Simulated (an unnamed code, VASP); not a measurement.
# One calculation of In, two programs

```
In
1.0
    -2.93606    2.93606    3.04301
     2.93606   -2.93606    3.04301
     2.93606    2.93606   -3.04301
In
4
Direct
  0.87500 0.32927 0.95427
  0.37500 0.92073 0.04573
  0.67073 0.62500 0.54573
  0.07927 0.12500 0.45427
```

Alike in both runs: task single point; functional PBE; k mesh 4 × 4 × 4; occupations gaussian, width 0.1 eV; no spin polarisation.

```csv
,VASP,unnamed code
version,VASP 6.6.1,unnamed code
potentials or method,"VASP PAW PBE potentials, release 64 (In_d)","scalar-relativistic, plane waves, PAW"
plane-wave cutoff (eV),520,420
valence electrons in the cell,52,52
```

|  | VASP | unnamed code | unnamed code less VASP |
| --- | --- | --- | --- |
| gap on the k mesh at the Fermi level (eV) | none | none | - |
| pressure (GPa) | 4.2 | 4.2 | +0.03 |
| traceless stress, the component that is largest in VASP (GPa) | -0.76 | -0.76 | -0.003 |
| rms of the force components (eV/Å) | 0.204 | 0.204 | 0.0000 |

Atom by atom the forces differ by 0.000 eV/Å (rms over components). A gap of «none» marks a metal or a gap that the smearing closes. The functional is the same, so the differences come from potentials, cutoffs and numerics.

The k mesh is coarse, so the values compare programs but aren't converged.

How long it took:

- unnamed code: 4.1 s of wall time on 1 thread of an Arm Neoverse V1, started by `dft run input.yaml --threads 1 --pin off --max-ram 2560MiB --backend cpu --events-out ev --progress --plain --runs-dir out`.

Each time is that of a single run on a shared host, so it is rough. A run may also have computed things that aren't shown. The unnamed code was a development build.
